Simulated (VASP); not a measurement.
Set up this calculation in VASP 6.6.1, as the native input.

| Item | Value |
| --- | --- |
| Task | single point |
| Functional | LDA |
| Potentials or basis | VASP PAW LDA potentials, release 64 (Al, N) |
| Cutoff | 600 eV |
| k mesh | 8 × 8 × 8 |
| Occupations | gaussian, width 0.01 eV |
| Spin | no spin polarisation |
| Dipole correction | no |
| Further INCAR settings | ALGO = Normal; EDIFF = 1e-06; NBANDS = 11 |

The structure of AlN lies in POSCAR:

```
AlN
1.0
    0.0108557155      2.1765709517      2.1765709517
    2.1765709517      0.0108557155      2.1765709517
    2.1765709517      2.1765709517      0.0108557155
Al N
1 1
Direct
    0.0003538390      0.0003538390      0.0003538390
    0.2496461610      0.2496461610      0.2496461610
```

This cell differs from its parent crystal: equal xy, yz and zx engineering shears of +0.5 %.

The input as run:

INCAR

```
PREC = Accurate
ENCUT = 600
EDIFF = 1E-6
ISMEAR = 0
SIGMA = 0.01
LREAL = False
LASPH = True
NELM = 120
ALGO = Normal
ISIF = 2
LWAVE = False
LCHARG = True
LELF = True
LVHAR = True
NBANDS = 11
GGA_COMPAT = False
```

KPOINTS

```
Automatic mesh
0
Gamma
  8 8 8
```

Potentials or basis: VASP PAW LDA potentials, release 64 (Al, N).

Command:

```bash
$ cat potpaw_LDA.64/Al/POTCAR potpaw_LDA.64/N/POTCAR > POTCAR
$ mpirun -np 1 vasp_std > vasp.out
```

It gave:

```
Pressure               : 0.5 GPa
Band gap on the k mesh : 3.21 eV (least direct gap 4.37 eV)
```

Caveat: the cell differs from its parent crystal (equal xy, yz and zx engineering shears of +0.5 %).

Run time: 19 s on 1 thread of Intel Xeon 8481C (shared host), peak memory 0.14 GiB.
